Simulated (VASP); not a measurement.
A run of VASP 6.6.1 is set up as follows.

Contents of INCAR:

```
  ALGO = Normal
  EDIFF = 1E-6
  ENCUT = 520
  GGA = PE
  ISIF = 2
  ISMEAR = -1
  LASPH = T
  LCHARG = T
  LELF = T
  LREAL = F
  LVHAR = T
  LWAVE = F
  NBANDS = 11
  NELM = 100
  PREC = Accurate
  SIGMA = 0.06122561905347299
```

The input KPOINTS:

```
k-points
0
Gamma
  53 53 53
```

File POSCAR:

```
Ni
1.0
    0.0000000000      1.7564907485      1.7564907485
    1.7564907485      0.0000000000      1.7564907485
    1.7564907485      1.7564907485      0.0000000000
Ni
1
Direct
    0.0000000000      0.0000000000      0.0000000000
```

Potentials or basis: VASP PAW PBE potentials, release 64 (Ni).

The run is started by

```bash
$ cat potpaw_PBE.64/Ni/POTCAR > POTCAR
$ mpirun -np 1 vasp_std > vasp.out
```

Problem. What does it give for the band gap on the k mesh?

Solution. Zero (band 5 reaches 9.41 eV, above the bottom of band 6 at 8.44 eV).

Problem. Predict the pressure.

Solution. 0.0 GPa.

Caveat: the run has no spin polarisation. Spin polarisation is off, so any magnetic state and its effect on volume and gap are missing.

Time and hardware: the PBE single point behind this took 6.6 min (wall time) on one MPI rank of AMD EPYC 9R45 (Zen 5). The host was shared, so the time is rough.
